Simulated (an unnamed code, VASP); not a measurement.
## One calculation of ZnSe, two programs

File INCAR:

```
SYSTEM = ZnSe
ALGO = Normal
EDIFF = 1E-8
ENCUT = 400
GGA = PS
GGA_COMPAT = .False.
ISIF = 2
ISMEAR = 0
LASPH = .True.
LCHARG = .False.
LEFG = .True.
LREAL = .False.
LWAVE = .False.
NBANDS = 86
NELM = 120
PREC = Accurate
SIGMA = 0.01
```

The input KPOINTS:

```
k-points
0
Gamma
  4 4 4
  0 0 0
```

File POSCAR:

```
ZnSe
1.0
    0.0000000000      5.6676000000      5.6676000000
    5.6676000000      0.0000000000      5.6676000000
    5.6676000000      5.6676000000      0.0000000000
Zn Se
8 8
Direct
    0.0000000000      0.0000000000      0.0000000000
    0.0000000000      0.0000000000      0.5000000000
    0.0000000000      0.5000000000      0.0000000000
    0.0000000000      0.5000000000      0.5000000000
    0.5000000000      0.0000000000      0.0000000000
    0.5000000000      0.0000000000      0.5000000000
    0.5000000000      0.5000000000      0.0000000000
    0.5000000000      0.5000000000      0.5000000000
    0.1250000000      0.1250000000      0.1250000000
    0.1250000000      0.1250000000      0.6250000000
    0.1250000000      0.6250000000      0.1250000000
    0.1250000000      0.6250000000      0.6250000000
    0.6250000000      0.1250000000      0.1250000000
    0.6250000000      0.1250000000      0.6250000000
    0.6250000000      0.6250000000      0.1250000000
    0.6250000000      0.6250000000      0.6250000000
```

Input for the unnamed code:

```yaml
crystal:
  lattice:
    - [0.0, 5.6676, 5.6676]
    - [5.6676, 0.0, 5.6676]
    - [5.6676, 5.6676, 0.0]
  atoms:
    - { symbol: Zn, position: [0.0, 0.0, 0.0] }
    - { symbol: Zn, position: [0.0, 0.0, 0.5] }
    - { symbol: Zn, position: [0.0, 0.5, 0.0] }
    - { symbol: Zn, position: [0.0, 0.5, 0.5] }
    - { symbol: Zn, position: [0.5, 0.0, 0.0] }
    - { symbol: Zn, position: [0.5, 0.0, 0.5] }
    - { symbol: Zn, position: [0.5, 0.5, 0.0] }
    - { symbol: Zn, position: [0.5, 0.5, 0.5] }
    - { symbol: Se, position: [0.125, 0.125, 0.125] }
    - { symbol: Se, position: [0.125, 0.125, 0.625] }
    - { symbol: Se, position: [0.125, 0.625, 0.125] }
    - { symbol: Se, position: [0.125, 0.625, 0.625] }
    - { symbol: Se, position: [0.625, 0.125, 0.125] }
    - { symbol: Se, position: [0.625, 0.125, 0.625] }
    - { symbol: Se, position: [0.625, 0.625, 0.125] }
    - { symbol: Se, position: [0.625, 0.625, 0.625] }
kpoints:
  mp_grid: { grid: [4, 4, 4] }
scf:
  occupations: { method: fixed }
hamiltonian:
  xc: pbesol
  pseudopotentials: { kind: paw, paw: { folder: soft_1 } }
output:
  forces: true
  efg: { quadrupole_moments_barn: { Zn: 0.122 }, contact_densities: true }
  core_levels:
    shells: { Zn: "3d" }
    counted_from: valence_top
    eps_inf: [7.36, 7.36, 7.36]
```

Alike in both runs: task electric field gradients; functional PBEsol; k mesh 4 × 4 × 4; no spin polarisation.

|  | VASP | unnamed code |
| --- | --- | --- |
| version | VASP 6.6.1 | unnamed code |
| potentials or method | VASP PAW PBE potentials, release 64 (Zn, Se) | plane-wave PAW, scalar-relativistic |
| plane-wave cutoff (eV) | 400 | 420 |
| occupations | gaussian, width 0.01 eV | fixed |
| valence electrons in the cell | 144 | 224 |

```csv
,VASP,unnamed code,unnamed code less VASP
gap on the k mesh at the Fermi level (eV),1.17,1.16,-0.006
```

VASP's potentials were made for PBE, not for PBEsol, and the unnamed code warns of the same on its side. VASP's potentials hold 144 valence electrons a cell and the unnamed code's 224, so a difference there can come from the potentials and not from the codes.

Run times:

- unnamed code: 42 s of wall time on 3 threads of an Intel Xeon at 2.3 GHz, started by `dft run input.yaml --threads 3 --pin off --max-ram 5120MiB --backend cpu --events-out ev --progress --plain --runs-dir out`.

Each run was timed once on a shared host, so it is rough. A time includes anything else that the run computed. The unnamed code was a development build. These times show the scale of the cost.
